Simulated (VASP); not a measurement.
Here is a VASP 6.6.1 calculation.

The input INCAR:

```
PREC = Accurate
ENCUT = 600
EDIFF = 1E-7
ISMEAR = 0
SIGMA = 0.05
LREAL = F
LASPH = T
NELM = 100
ALGO = Normal
ISIF = 4
LWAVE = F
LCHARG = F
GGA = PE
IVDW = 12
IBRION = 2
NSW = 60
EDIFFG = -0.01
```

KPOINTS

```
Automatic mesh
0
Gamma
  8 8 4
```

Contents of POSCAR:

```
TiTe2
1.0
    3.6785412838      0.0000000000      0.0000000000
   -1.8392706419      3.1857102007      0.0000000000
    0.0000000000      0.0000000000      6.3112811281
Ti Te
1 2
Direct
    0.0000000000      0.0000000000      0.0000000000
    0.3333333333      0.6666666667      0.2716393570
    0.6666666667      0.3333333333      0.7283606430
```

Potentials or basis: VASP PAW PBE potentials, release 64 (Ti_sv, Te).

Run with:

```bash
$ cat potpaw_PBE.64/Ti_sv/POTCAR potpaw_PBE.64/Te/POTCAR > POTCAR
$ mpirun -np 1 vasp_std > vasp.out
```

Q: Estimate the dispersion energy per atom.

A: -0.534 eV.

Q: Estimate the band gap on the k mesh.

A: Zero (bands 12 and 13 overlap by 0.87 eV).

Step by step:
| step | energy change (eV) | largest force (eV/Å) | pressure (GPa) | volume (Å³) |
| --- | --- | --- | --- | --- |
| 1 | 0.0000 | 0.1839 | 1.50 | 73.96 |
| 2 | -0.0024 | 0.0811 | 1.15 | 73.96 |
| 3 | -0.0028 | 0.0035 | 0.90 | 73.96 |
| 4 | -0.0028 | 0.0078 | 0.91 | 73.96 |
| 5 | -0.0031 | 0.0045 | 0.88 | 73.96 |
| 6 | -0.0031 | 0.0013 | 0.86 | 73.96 |

Caveat: spin-orbit coupling is left out, which moves the levels of the heavy elements.

Timing: the PBE+D3(BJ) cell relaxation behind this (3 atoms in its input) took 2 min on one MPI rank of Intel Xeon Platinum 8488C (Sapphire Rapids). The host was shared with other jobs.
